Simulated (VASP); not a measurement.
Wanted: the native input for a VASP 6.6.1 run.

- Task: relaxation of cell and atoms
- Functional: PBE
- Potentials or basis: VASP PAW PBE potentials, release 64 (Be, Te)
- Cutoff: 600 eV
- k mesh: 7 × 7 × 4
- Occupations: gaussian, width 0.2 eV
- Spin: no spin polarisation
- Dipole correction: no
- Further INCAR settings: ALGO = Normal; EDIFF = 1e-07; IBRION = 2; EDIFFG = -0.08; NSW = 36; ISIF = 3

The structure of Be3Te lies in POSCAR:

```
Be3Te
1.0
    3.2480776700      0.0000000000      0.0000000000
   -1.6240388400      2.8129177800      0.0000000000
    0.0000000000      0.0000000000      5.9025964200
Be Te
3 1
Direct
    0.6666666700      0.3333333300      0.2490776400
    0.6666666700      0.3333333300      0.7509223600
    0.6666666700      0.3333333300      0.0000000000
    0.3333333300      0.6666666700      0.0000000000
```

The cell was generated, and may not be a known phase.

These files were run (other wordings do the same):

INCAR

```
SYSTEM = Be3Te
  PREC = Accurate
  ENCUT = 600
  EDIFF = 1E-7
  ISMEAR = 0
  SIGMA = 0.2
  LREAL = .FALSE.
  LASPH = .TRUE.
  NELM = 120
  ALGO = Normal
  ISIF = 3
  LWAVE = .FALSE.
  LCHARG = .FALSE.
  GGA = PE
  IBRION = 2
  NSW = 36
  EDIFFG = -0.08
  GGA_COMPAT = .FALSE.
  NELMIN = 4
```

KPOINTS

```
regular mesh
0
G
  7 7 4
  0 0 0
```

Potentials or basis: VASP PAW PBE potentials, release 64 (Be, Te).

Launch:

```console
$ cat potpaw_PBE.64/Be/POTCAR potpaw_PBE.64/Te/POTCAR > POTCAR
$ mpirun -np 1 vasp_std > vasp.out
```

It gave:

The relaxed volume is 22.50 Å³/atom and the relaxed cell is a = 4.083 Å, b = 4.083 Å, c = 6.233 Å, α = 90.00°, β = 90.00°, γ = 120.00°. The space group after relaxing (to 0.1 Å) is P-6m2 (No. 187). The energy gained by relaxing is 2488.0 meV/atom and the ionic steps are 10. The pressure after relaxing is -0.4 GPa and the largest force after relaxing is 0.005 eV/Å. The band gap on the k mesh is zero (bands 6 and 7 overlap by 0.78 eV).

Caveat: the volume moved by over 15 % at a fixed basis, so the end points are rough; semilocal functionals underestimate gaps, and a narrow one can read as zero; spin-orbit coupling is left out, which moves the levels of the heavy elements.

Wall time 2.6 min on 1 thread of Intel Xeon 8481C, on a shared host, peak memory 0.2 GiB.
